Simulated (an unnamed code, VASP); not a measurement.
One calculation of Cd, two programs

Contents of POSCAR:

```
Cd
1.0
   -1.7843220000      1.7843220000      1.7843220000
    1.7843220000     -1.7843220000      1.7843220000
    1.7843220000      1.7843220000     -1.7843220000
Cd
1
Direct
    0.0000000000      0.0000000000      0.0000000000
```

File INCAR.step1:

```
PREC = Accurate ; ENCUT = 520
EDIFF = 1E-5 ; ISMEAR = -1
SIGMA = 0.05 ; LREAL = False
LASPH = True ; NELM = 80
ALGO = Normal ; ISIF = 2
LWAVE = True ; LCHARG = False
GGA = PE ; NBANDS = 12
```

Contents of INCAR.step2:

```
PREC = Accurate ; ENCUT = 520
EDIFF = 1E-6 ; ISMEAR = -1
SIGMA = 0.05 ; LREAL = False
LASPH = True ; NELM = 80
ALGO = Normal ; ISIF = 2
LWAVE = False ; LCHARG = False
GGA = PE ; LHFCALC = True
AEXX = 0.25 ; PRECFOCK = Normal
ISTART = 1 ; NBANDS = 12
```

KPOINTS

```
regular mesh
0
Gamma
  6 6 6
```

Contents of input.yaml:

```yaml
crystal:
  lattice:
    - [-1.784322, 1.784322, 1.784322]
    - [1.784322, -1.784322, 1.784322]
    - [1.784322, 1.784322, -1.784322]
  atoms:
    - { symbol: Cd, position: [0.0, 0.0, 0.0] }
hamiltonian:
  xc: pbe0
  pseudopotentials: { kind: paw }
kpoints:
  mp_grid: { grid: [6, 6, 6] }
scf:
  occupations: { method: fermi_dirac, width: 0.05 }
  n_extra_bands: 6
output:
  forces: true
  stress: true
  eigenvalues: true
  dos: { projected: true, de: 0.05 }
  write_density: true
  write_potential: true
  elf: true
  volumetric_format: npy
```

Alike in both runs: functional PBE0; k mesh 6 × 6 × 6; occupations fermi-dirac, width 0.05 eV; no spin polarisation.

```csv
,VASP,unnamed code
version,VASP 6.6.1,unnamed code
potentials or method,"VASP PAW PBE potentials, release 64 (Cd)",unnamed-code PAW
plane-wave cutoff (eV),520,420
valence electrons in the cell,12,20
task,single point,projected density of states
```

```csv
,VASP,unnamed code,unnamed code less VASP
gap on the k mesh at the Fermi level (eV),none,none,-
pressure (GPa),1.5,-0.7,-2.15
```

A gap of «none» marks a metal or a gap that the smearing closes. VASP's potentials hold 12 valence electrons a cell and the unnamed code's 20, so a difference there can come from the potentials and not from the codes.

The k mesh is coarse, so the values compare programs but aren't converged.

How long it took:

- unnamed code: 9.7 s of wall time on 2 threads of an Arm Neoverse V2, started by `dft run input.yaml --threads 2 --pin off --max-ram 5632MiB --backend cpu --events-out ev --progress --plain --runs-dir out`.

Each run was timed once on a host shared with other jobs, which can slow it. A run may also have computed things that aren't shown. The unnamed code was a development build.
